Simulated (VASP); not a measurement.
# Sr6HO6 in VASP: single point with PBE+D3(BJ)

Aim: the single point of Sr6HO6 with PBE+D3(BJ).

All numbers are computed with VASP 6.6.1; they aren't measurements. Logs are shortened: lines on timing, memory, paths and dates and some standing lists are left out, and cuts for length are marked.

**1. The cell of the first run**

The cell holds a slab with vacuum, 26 atoms: a = 7.282 Å, b = 7.282 Å, c = 23.149 Å, α = 90.00°, β = 90.00°, γ = 90.00°.

**2. Single point, PBE+D3(BJ)**

Input file INCAR:

```
  PREC = Accurate
  ENCUT = 520
  EDIFF = 1E-6
  ISMEAR = 0
  SIGMA = 0.05
  LREAL = Auto
  LASPH = T
  NELM = 60
  ALGO = Normal
  ISIF = 2
  LWAVE = F
  LCHARG = T
  LDIPOL = T
  IDIPOL = 3
  DIPOL = 0.5 0.5 0.472
  GGA = PE
  IVDW = 12
  LELF = T
  LVHAR = T
  LVACPOTAV = T
  NBANDS = 116
```

Input file KPOINTS:

```
Automatic mesh
0
Gamma
  2 2 1
```

Input file POSCAR:

```
Sr6HO6
1.0
    7.2816362033      0.0000000000      0.0000000000
    0.0000000000      7.2816362033      0.0000000000
    0.0000000000      0.0000000000     23.1488943375
Sr O H
12 12 2
Direct
    0.2500000000      0.2500000000      0.3455888598
    0.2500000000      0.7500000000      0.3455888598
    0.7500000000      0.2500000000      0.3455888598
    0.7500000000      0.7500000000      0.3455888598
    0.4999344648      0.4997728493      0.4551921204
    0.4999558322      0.0000885035      0.4551096705
    0.0000703139      0.4997664506      0.4551654672
    0.0000602053      0.0001025424      0.4550134349
    0.7504138049      0.7505168761      0.5655348116
    0.7506472292      0.2492132708      0.5658085980
    0.2496611600      0.7505528647      0.5655678348
    0.2492482077      0.2489756954      0.5660121704
    0.5000000000      0.5000000000      0.3455888598
    0.5000000000      0.0000000000      0.3455888598
    0.0000000000      0.5000000000      0.3455888598
    0.0000000000      0.0000000000      0.3455888598
    0.7501245643      0.7499324567      0.4555900731
    0.7499783044      0.2500114607      0.4556695356
    0.2499246486      0.7499246352      0.4556133650
    0.2500738338      0.2500062949      0.4556138906
    0.0001473340      0.0003661357      0.5633947355
    0.0000916228      0.4998544409      0.5634107830
    0.5000269613      0.0000962388      0.5631419306
    0.5005018587      0.5016391200      0.5637760660
    0.4759959271      0.4134782234      0.6546352740
    0.4626007442      0.3641851371      0.6838522661
```

Potentials or basis: VASP PAW PBE potentials, release 64 (Sr_sv, O, H).

Command:

```console
> cat potpaw_PBE.64/Sr_sv/POTCAR potpaw_PBE.64/O/POTCAR potpaw_PBE.64/H/POTCAR > POTCAR
> mpirun -np 4 vasp_std > vasp.out
```

OUTCAR:

```text
PREC = Accurate
   ENCUT = 520
   EDIFF = 1E-6
   ISMEAR = 0
   LREAL = Auto
   LASPH = T
   NELM = 60
   ISIF = 2
   GGA = PE
   IVDW = 12
 IVDW          = 12

 ion  position               nearest neighbor table
   1  0.250  0.250  0.346-  20 2.55  14 2.57  15 2.57  16 2.57  13 2.57   8 3.61   6 3.61   7 3.61
                             5 3.61   3 3.64   2 3.64   2 3.64   3 3.64  12 5.10
   2  0.250  0.750  0.346-  19 2.55  14 2.57  15 2.57  16 2.57  13 2.57   8 3.61   6 3.61   7 3.61
                             5 3.62   4 3.64   1 3.64   1 3.64   4 3.64  11 5.09
   3  0.750  0.250  0.346-  18 2.55  14 2.57  15 2.57  16 2.57  13 2.57   8 3.61   6 3.61   7 3.61
                             5 3.61   4 3.64   1 3.64   4 3.64   1 3.64  10 5.10
   4  0.750  0.750  0.346-  17 2.55  14 2.57  15 2.57  16 2.57  13 2.57   8 3.61   6 3.61   7 3.62
                             5 3.62   3 3.64   2 3.64   3 3.64   2 3.64   9 5.09
   5  0.500  0.500  0.455-  24 2.51  13 2.54  20 2.57  18 2.57  19 2.58  17 2.58   1 3.61   3 3.61
                             2 3.62   4 3.62  11 3.63   9 3.63  10 3.64   6 3.64  12 3.64   7 3.64
   6  0.500  0.000  0.455-  23 2.50  14 2.54  20 2.57  18 2.57  19 2.58  17 2.58   1 3.61   3 3.61
                             2 3.61   4 3.61  11 3.63   9 3.63  10 3.63  12 3.63   5 3.64   8 3.64
   7  0.000  0.500  0.455-  22 2.51  15 2.54  20 2.57  18 2.57  19 2.57  17 2.58   1 3.61   3 3.61
                             2 3.61   4 3.62   9 3.63  11 3.63  10 3.63  12 3.63   8 3.64   5 3.64
   8  0.000  0.000  0.455-  21 2.51  16 2.53  20 2.57  18 2.57  19 2.57  17 2.58   1 3.61   3 3.61
                             2 3.61   4 3.61   9 3.63  11 3.63  10 3.63  12 3.63   7 3.64   6 3.64
   9  0.750  0.751  0.566-  17 2.55  24 2.57  21 2.57  23 2.57  22 2.58   8 3.63   6 3.63   7 3.63
                             5 3.63  10 3.63  11 3.64  11 3.65  10 3.65   4 5.09
  10  0.751  0.249  0.566-  18 2.55  21 2.57  23 2.57  22 2.58  24 2.59   8 3.63  12 3.63   9 3.63
                             7 3.63   6 3.63   5 3.64   9 3.65  12 3.65   3 5.10
  11  0.250  0.751  0.566-  19 2.55  21 2.57  24 2.57  23 2.57  22 2.58   8 3.63   6 3.63   7 3.63
                            12 3.63   5 3.63   9 3.64   9 3.65  12 3.65   2 5.09
  12  0.249  0.249  0.566-  20 2.56  21 2.56  23 2.57  22 2.58  24 2.60  25 2.89  11 3.63   8 3.63
                            10 3.63   6 3.63   7 3.63   5 3.64  10 3.65  11 3.65   1 5.10
  13  0.500  0.500  0.346-   5 2.54   2 2.57   3 2.57   4 2.57   1 2.57
  14  0.500  0.000  0.346-   6 2.54   2 2.57   3 2.57   4 2.57   1 2.57
  15  0.000  0.500  0.346-   7 2.54   2 2.57   3 2.57   4 2.57   1 2.57
  16  0.000  0.000  0.346-   8 2.53   2 2.57   3 2.57   4 2.57   1 2.57
  17  0.750  0.750  0.456-   9 2.55   4 2.55   8 2.58   7 2.58   6 2.58   5 2.58
  18  0.750  0.250  0.456-   3 2.55  10 2.55   5 2.57   7 2.57   6 2.57   8 2.57
  19  0.250  0.750  0.456-  11 2.55   2 2.55   7 2.57   8 2.57   5 2.58   6 2.58
  20  0.250  0.250  0.456-   1 2.55  12 2.56   5 2.57   7 2.57   6 2.57   8 2.57
  21  0.000  0.000  0.563-   8 2.51  12 2.56  10 2.57  11 2.57   9 2.57
  22  0.000  0.500  0.563-   7 2.51  12 2.58  10 2.58  11 2.58   9 2.58
  23  0.500  0.000  0.563-   6 2.50  12 2.57  10 2.57  11 2.57   9 2.57
  24  0.501  0.502  0.564-   5 2.51   9 2.57  11 2.57  10 2.59  12 2.60
  25  0.476  0.413  0.655-  26 0.77  12 2.89
  26  0.463  0.364  0.684-  25 0.77

  LATTYP: Found a simple tetragonal cell.
 ALAT       =     7.2816362033
 C/A-ratio  =     3.1790786701

  Lattice vectors:

 A1 = (   7.2816362033,   0.0000000000,   0.0000000000)
 A2 = (   0.0000000000,   7.2816362033,   0.0000000000)
 A3 = (   0.0000000000,   0.0000000000,  23.1488943375)

Analysis of symmetry for initial positions (statically):
=====================================================================
 Subroutine PRICEL returns:
 Original cell was already a primitive cell.

 Routine SETGRP: Setting up the symmetry group for a
 simple tetragonal supercell.

 Subroutine GETGRP returns: Found  1 space group operations
 (whereof  1 operations were pure point group operations)
 out of a pool of 16 trial point group operations.

The static configuration has the point symmetry C_1 .

Analysis of symmetry for dynamics (positions and initial velocities):
=====================================================================
 Subroutine PRICEL returns:
 Original cell was already a primitive cell.

 Routine SETGRP: Setting up the symmetry group for a
 simple tetragonal supercell.

 Subroutine GETGRP returns: Found  1 space group operations
 (whereof  1 operations were pure point group operations)
 out of a pool of 16 trial point group operations.

The dynamic configuration has the point symmetry C_1 .

 Subroutine INISYM returns: Found  1 space group operations
 (whereof  1 operations are pure point group operations),
 and found     1 'primitive' translations

----------------------------------------------------------------------------------------

                                     Primitive cell

  volume of cell :    1227.4059

  direct lattice vectors                    reciprocal lattice vectors
     7.281636203  0.000000000  0.000000000     0.137331772  0.000000000  0.000000000
     0.000000000  7.281636203  0.000000000     0.000000000  0.137331772  0.000000000
     0.000000000  0.000000000 23.148894337     0.000000000  0.000000000  0.043198607

  length of vectors
     7.281636203  7.281636203 23.148894337     0.137331772  0.137331772  0.043198607

  position of ions in fractional coordinates (direct lattice)
     0.250000000  0.250000000  0.345588860
     0.250000000  0.750000000  0.345588860
     0.750000000  0.250000000  0.345588860
     0.750000000  0.750000000  0.345588860
     0.499934465  0.499772849  0.455192120
     0.499955832  0.000088504  0.455109671
[... 18 lines left out ...]
     0.475995927  0.413478223  0.654635274
     0.462600744  0.364185137  0.683852266

  ion indices of the primitive-cell ions
   primitive index   ion index
                 1           1
                 2           2
                 3           3
                 4           4
                 5           5
                 6           6
[... 18 lines left out ...]
                25          25
                26          26

----------------------------------------------------------------------------------------

 KPOINTS: Automatic mesh

Automatic generation of k-mesh.
 Grid dimensions read from file:
 generate k-points for:    2    2    1

 Generating k-lattice:

  Cartesian coordinates                     Fractional coordinates (reciprocal lattice)
     0.068665886  0.000000000  0.000000000     0.500000000  0.000000000  0.000000000
     0.000000000  0.068665886  0.000000000     0.000000000  0.500000000  0.000000000
     0.000000000  0.000000000  0.043198607     0.000000000  0.000000000  1.000000000

  Length of vectors
     0.068665886  0.068665886  0.043198607

  Shift w.r.t. Gamma in fractional coordinates (k-lattice)
     0.000000000  0.000000000  0.000000000

 Subroutine IBZKPT returns following result:
 ===========================================

 Found      4 irreducible k-points:

 Following reciprocal coordinates:
            Coordinates               Weight
  0.000000  0.000000  0.000000      1.000000
  0.500000  0.000000  0.000000      1.000000
  0.000000  0.500000  0.000000      1.000000
  0.500000  0.500000  0.000000      1.000000
   k-points           NKPTS =      4   k-points in BZ     NKDIM =      4   number of bands    NBANDS=    116
   number of dos      NEDOS =    301   number of ions     NIONS =     26
   total plane-waves  NPLWV = 524880
   dimension x,y,z NGX =    54 NGY =   54 NGZ =  180
   dimension x,y,z NGXF=   108 NGYF=  108 NGZF=  360
   ions per type =              12  12   2
   NGX,Y,Z   is equivalent  to a cutoff of  12.33, 12.33, 12.93 a.u.
   NGXF,Y,Z  is equivalent  to a cutoff of  24.66, 24.66, 25.85 a.u.
 SYSTEM =  unknown system
   PREC   = accura    normal or accurate (medium, high low for compatibility)
   ISTART =      0    job   : 0-new  1-cont  2-samecut
   ICHARG =      2    charge: 1-file 2-atom 10-const
   ISPIN  =      1    spin polarized calculation?
   LNONCOLLINEAR =      F non collinear calculations
   LSORBIT =      F    spin-orbit coupling
   LASPH  =      T    aspherical Exc in radial PAW
   ENCUT  =  520.0 eV  38.22 Ry    6.18 a.u.  13.54 13.54 43.04*2*pi/ulx,y,z
   NELM   =     60;   NELMIN=  2; NELMDL= -5     # of ELM steps
   EDIFF  = 0.1E-05   stopping-criterion for ELM
   LREAL  =      T    real-space projection
   EDIFFG = 0.1E-04   stopping-criterion for IOM
   NSW    =      0    number of steps for IOM
[... 5 lines left out ...]
   TEBEG  =    0.0;   TEEND  =   0.0 temperature during run
   PSTRESS=    0.0 pullay stress
   NELECT =     194.0000    total number of electrons
   NUPDOWN=      -1.0000    fix difference up-down
   EMIN   =  10.00;   EMAX   =-10.00  energy-range for DOS
   EFERMI =   0.00;   METHOD = LEGACY
   ISMEAR =     0;   SIGMA  =   0.05  broadening in eV -4-tet -1-fermi 0-gaus
   EFERMI_NEDOS =   21; number of points for ismear=-14 and -15
   IALGO  =     38    algorithm
   IMIX   =      4    mixing-type and parameters
     AMIX     =   0.40;   BMIX     =  1.00
     AMIX_MAG =   1.60;   BMIX_MAG =  1.00
  volume/ion in A,a.u.               =      47.21       318.57
  Fermi-wavevector in a.u.,A,eV,Ry     =   0.885141  1.672675 10.659829  0.783475
  Thomas-Fermi vector in A             =   2.006135
   LORBIT       =      0    0 simple, 1 ext, 2 COOP (PROOUT), +10 PAW based schemes
   GGA     = PE    functional components
   LHFCALC =     F    Hartree Fock is set to
   AEXX    =    0.0000 exact exchange contribution
   IVDW    =    12    specifies the selected vdW correction
   LEPSILON=     F    determine dielectric tensor
   LRPA    =     F    only Hartree local field effects (RPA)
 non-spin polarized calculation
 Gauss-broadening in eV      SIGMA  =   0.05
  energy-cutoff  :      520.00
  volume of cell :     1227.41
 maximum number of plane-waves:     33068
   NGX = 27   NGY = 27   NGZ = 87

 number of electron     193.9999932 magnetization

 dipolmoment           0.000000      0.000000     -0.041076 electrons x Angstroem

 Free energy of the ion-electron system (eV)
  ---------------------------------------------------
  ext. energy  EPLUGINS =         0.00000000
  ---------------------------------------------------
  free energy    TOTEN  =      -148.11922788 eV

  energy without entropy =     -148.11922788  energy(sigma->0) =     -148.11922788

 E-fermi :  -1.4649     XC(G=0):  -4.0360

 val. band max:       -1.7783553895   @ k =   0.0000   0.0000   0.0000
 cond. band min:       0.7777313013   @ k =   0.0000   0.0000   0.0000
 fundamental gap:      2.5560866908
 Fermi energy:        -1.4649014911

 k-point     1 :       0.0000    0.0000    0.0000
  band No.  band energies     occupation
      1     -34.8500      2.00000
      2     -34.8040      2.00000
      3     -34.7985      2.00000
      4     -34.7601      2.00000
      5     -34.7149      2.00000
      6     -34.6677      2.00000
[... 101 lines left out ...]
    108       2.7921      0.00000
    109       3.1423      0.00000
[... 334 lines left out ...]
    108       2.9346      0.00000
    109       2.9588      0.00000
 [bands above 109 left out]

------------------------ aborting loop because EDIFF is reached ----------------------------------------

 Edisp (eV)   -4.08698

 E8    (eV) :    -2.0375

  FORCE on cell =-STRESS in cart. coord.  units (eV):
  Direction    XX          YY          ZZ          XY          YZ          ZX
  --------------------------------------------------------------------------------------
  -------------------------------------------------------------------------------------
  Total      -7.74517    -7.67372     0.88304     0.00535     0.02615    -0.00653
  in kB     -10.11005   -10.01678     1.15267     0.00698     0.03413    -0.00852
  external pressure =       -6.32 kB  Pullay stress =        0.00 kB

 VOLUME and BASIS-vectors are now :
 -----------------------------------------------------------------------------
  energy-cutoff  :      520.00
  volume of cell :     1227.41
      direct lattice vectors                 reciprocal lattice vectors
     7.281636203  0.000000000  0.000000000     0.137331772  0.000000000  0.000000000
     0.000000000  7.281636203  0.000000000     0.000000000  0.137331772  0.000000000
     0.000000000  0.000000000 23.148894337     0.000000000  0.000000000  0.043198607

 POSITION                                       TOTAL-FORCE (eV/Angst)
 -----------------------------------------------------------------------------------
      1.82041      1.82041      8.00000         0.003540      0.003586     -0.286969
      1.82041      5.46123      8.00000         0.001784     -0.004470     -0.284187
      5.46123      1.82041      8.00000        -0.003160      0.003556     -0.285490
      5.46123      5.46123      8.00000        -0.001634     -0.004567     -0.282385
      3.64034      3.63916     10.53719         0.000549      0.001970      0.004740
      3.64050      0.00064     10.53529         0.000857     -0.001843     -0.004504
[... 18 lines left out ...]
      3.46603      3.01080     15.15408        -0.002778     -0.021908      0.040554
      3.36849      2.65186     15.83042         0.001679      0.022733     -0.036808
 -----------------------------------------------------------------------------------
    total drift:                                0.001217      0.000012     -0.040766

  FREE ENERGIE OF THE ION-ELECTRON SYSTEM (eV)
  ---------------------------------------------------
  free  energy   TOTEN  =      -152.2062079197 eV

  energy  without entropy=     -152.2062079197  energy(sigma->0) =     -152.20620792

 vacuum level on the upper side and lower side of the slab         1.829         1.970
```

It took 9.5 min on 4 MPI ranks of Intel Xeon Platinum 8259CL at 2.50GHz (Skylake/Cascade Lake), shared host; peak memory 0.48 GiB.

What came out:

```
Free energy                : -152.2062 eV
Largest force              : 0.287 eV/Å
Band gap on the k mesh     : 2.56 eV
Dispersion energy per atom : -0.157 eV
```

Forces in eV/Å, atoms in the order of the input:
```
Sr   0.004  0.004 -0.287
Sr   0.002 -0.004 -0.284
Sr  -0.003  0.004 -0.285
Sr  -0.002 -0.005 -0.282
Sr   0.001  0.002  0.005
Sr   0.001 -0.002 -0.005
Sr  -0.001  0.004 -0.004
Sr  -0.001 -0.004 -0.006
Sr  -0.002 -0.004  0.036
Sr  -0.009  0.007  0.036
Sr   0.002 -0.005  0.036
Sr   0.009  0.008  0.037
O    0.001  0.000  0.231
O    0.000  0.001  0.216
O    0.000 -0.002  0.221
O    0.000  0.002  0.222
O   -0.001  0.002 -0.001
O    0.002 -0.002 -0.002
O    0.000  0.001 -0.001
O   -0.002 -0.001  0.001
O    0.001  0.003  0.025
O    0.002 -0.002  0.027
O    0.001 -0.002  0.033
O   -0.002 -0.005  0.028
H   -0.003 -0.022  0.041
H    0.002  0.023 -0.037
```

Levels at points of the mesh, in eV from the valence-band top:
| k point | band 94 | band 95 | band 96 | band 97 | band 98 | band 99 | band 100 | band 101 |
| --- | --- | --- | --- | --- | --- | --- | --- | --- |
| (0.00, 0.00, 0.00) | -0.17 | -0.12 | 0.00 | 0.00 | 2.56 | 2.84 | 3.30 | 3.64 |
| (0.50, 0.00, 0.00) | -0.46 | -0.44 | -0.36 | -0.35 | 2.98 | 3.35 | 3.41 | 3.57 |
| (0.00, 0.50, 0.00) | -0.46 | -0.44 | -0.36 | -0.34 | 2.98 | 3.35 | 3.41 | 3.59 |
| (0.50, 0.50, 0.00) | -0.26 | -0.26 | -0.25 | -0.25 | 3.46 | 3.48 | 3.69 | 3.97 |

Caveat: the k points lie up to 0.43 Å⁻¹ apart.
